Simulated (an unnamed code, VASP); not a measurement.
One calculation of CsAs, two programs

```
Cs As
1.0
     0.00000    3.22824    3.22824
     3.22824    0.00000    3.22824
     3.22824    3.22824    0.00000
Cs As
1 1
Direct
  0.00000 0.00000 0.00000
  0.50000 0.50000 0.50000
```

Alike in both runs: task relaxation of cell and atoms; functional PBE; k mesh 6 × 6 × 6; occupations gaussian, width 0.1 eV; no spin polarisation.

|  | VASP | unnamed code |
| --- | --- | --- |
| version | VASP 6.6.1 | unnamed code |
| potentials or method | VASP PAW PBE potentials, release 64 (Cs_sv, As), cutoff 600 eV | scalar-relativistic, plane waves, PAW |
| valence electrons in the cell | 14 | 24 |

|  | VASP | unnamed code | unnamed code less VASP |
| --- | --- | --- | --- |
| gap on the k mesh at the Fermi level, each at its own relaxed structure (eV) | none | none | - |
| relaxed volume (Å³/atom) | 50.06 | 49.39 | -0.665 |
| relaxed cell length with the largest relative difference (Å) | 5.212 | 5.189 | -0.0232 |

A gap of «none» marks a metal or a gap that the smearing closes. VASP's potentials hold 14 valence electrons a cell and the unnamed code's 24, so a difference there can come from the potentials and not from the codes.

Spin-orbit coupling is off throughout. Noted on VASP's run: the volume moved by over 15 %.

Time and hardware:

- unnamed code: 11 s of wall time on 1 thread of an Arm Neoverse V2, started by `dft run input.yaml --threads 1 --pin off --max-ram 2560MiB --backend cpu --events-out ev --progress --plain --runs-dir out`.

Each time is that of a single run on a shared host, so it is rough. The unnamed code's time covers its whole relaxation, of 7 steps. The unnamed code was a development build.
